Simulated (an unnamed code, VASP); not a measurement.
Two plane-wave programs on Mg2S

File INCAR:

```
PREC = Accurate ; ENCUT = 520
EDIFF = 1E-7 ; ISMEAR = 0
SIGMA = 0.1 ; LREAL = False
LASPH = True ; NELM = 100
ALGO = Normal ; ISIF = 2
LWAVE = False ; LCHARG = False
GGA = PE ; NBANDS = 19
```

The input KPOINTS:

```
Automatic mesh
0
Gamma
  4 4 4
```

File POSCAR:

```
Mg2S
1.0
   -3.2875587781      3.2875587781      2.7365677312
    3.2875587781     -3.2875587781      2.7365677312
    3.2875587781      3.2875587781     -2.7365677312
Mg S
4 2
Direct
    0.6670000000      0.1670000000      0.8340000000
    0.1670000000      0.3330000000      0.5000000000
    0.3330000000      0.8330000000      0.1660000000
    0.8330000000      0.6670000000      0.5000000000
    0.2500000000      0.2500000000      0.0000000000
    0.7500000000      0.7500000000      0.0000000000
```

Input for the unnamed code:

```yaml
crystal:
  lattice:
    - [-3.2875587781, 3.2875587781, 2.7365677312]
    - [3.2875587781, -3.2875587781, 2.7365677312]
    - [3.2875587781, 3.2875587781, -2.7365677312]
  atoms:
    - { symbol: Mg, position: [0.667, 0.167, 0.834] }
    - { symbol: Mg, position: [0.167, 0.333, 0.5] }
    - { symbol: Mg, position: [0.333, 0.833, 0.166] }
    - { symbol: Mg, position: [0.833, 0.667, 0.5] }
    - { symbol: S, position: [0.25, 0.25, 0.0] }
    - { symbol: S, position: [0.75, 0.75, 0.0] }
basis:
  ecutwfc: 420
kpoints:
  mp_grid: { grid: [4, 4, 4] }
hamiltonian:
  xc: pbe
scf:
  occupations: { method: gaussian, width: 0.1 }
  lower_state_search: "off"
output:
  forces: true
  stress: true
  eigenvalues: true
```

Alike in both runs: task single point; functional PBE; k mesh 4 × 4 × 4; occupations gaussian, width 0.1 eV; no spin polarisation.

```csv
,VASP,unnamed code
version,VASP 6.6.1,unnamed code
potentials or method,"VASP PAW PBE potentials, release 64 (Mg, S)","scalar-relativistic, plane waves, PAW"
plane-wave cutoff (eV),520,420
valence electrons in the cell,20,52
```

The unnamed code gave:

```
gap on the k mesh at the Fermi level (eV)                     : none
pressure (GPa)                                                : 1.5
traceless stress, the component that is largest in VASP (GPa) : 11.05
rms of the force components (eV/Å)                            : 0.158
```

Question: What did VASP give for the same quantities?

Answer: gap on the k mesh at the Fermi level (eV): none; pressure (GPa): 1.3; traceless stress, the component that is largest in VASP (GPa): 11.00; rms of the force components (eV/Å): 0.156.

Atom by atom the forces differ by 0.002 eV/Å (rms over components). A gap of «none» marks a metal or a gap that the smearing closes. With one functional, cell and mesh, what is left measures potentials, basis and numerics. VASP's potentials hold 20 valence electrons a cell and the unnamed code's 52, so a difference there can come from the potentials and not from the codes.

The k mesh is coarse, so the values compare programs but aren't converged.

Run times:

- unnamed code: 3.2 s of wall time on 1 thread of an Arm Neoverse V1, started by `dft run input.yaml --threads 1 --pin off --max-ram 2560MiB --backend cpu --events-out ev --progress --plain --runs-dir out`.

Each time is that of a single run on a shared host, so it is rough. A time includes anything else that the run computed. The unnamed code was a development build.
